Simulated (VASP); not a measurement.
A run of VASP 6.6.1 is set up as follows.

Contents of INCAR:

```
PREC = Accurate
ENCUT = 600
EDIFF = 1E-7
ISMEAR = 0
SIGMA = 0.05
LREAL = False
LASPH = True
NELM = 60
ALGO = Normal
ISIF = 4
LWAVE = False
LCHARG = False
GGA = PE
IBRION = 2
NSW = 60
EDIFFG = -0.01
```

Contents of KPOINTS:

```
Automatic mesh
0
Gamma
  6 6 4
```

The input POSCAR:

```
RaS
1.0
    4.5708944972      0.0000000001      0.0000000000
   -2.2854472486      3.9585107525      0.0000000000
    0.0000000000      0.0000000000      8.0470588339
Ra S
2 2
Direct
    0.0000000000      0.0000000000      0.0000000000
    0.0000000000      0.0000000000      0.5000000000
    0.3333333333      0.6666666667      0.2500000000
    0.6666666667      0.3333333333      0.7500000000
```

Potentials or basis: VASP PAW PBE potentials, release 64 (Ra_sv, S).

Run with:

```console
$ cat potpaw_PBE.64/Ra_sv/POTCAR potpaw_PBE.64/S/POTCAR > POTCAR
$ mpirun -np 1 vasp_std > vasp.out
```

Problem. Predict the band gap on the k mesh.

Solution. 2.45 eV (least direct gap 2.58 eV).

Final structure:
```
Ra S
1.0
     4.57089    0.00000    0.00000
    -2.28545    3.95851    0.00000
     0.00000    0.00000    8.04706
Ra S
2 2
Cartesian
  0.0000 0.0000 0.0000
  0.0000 0.0000 4.0235
  0.0000 2.6390 2.0118
  2.2854 1.3195 6.0353
```

Caveat: spin-orbit coupling is left out, which moves the levels of the heavy elements. A k mesh can miss the band edges.

Timing: the PBE cell relaxation behind this (4 atoms in its input) needed 93 s of wall time on one MPI rank of AMD EPYC 9R14 (Zen 4). The host was shared with other jobs, which can slow a run.
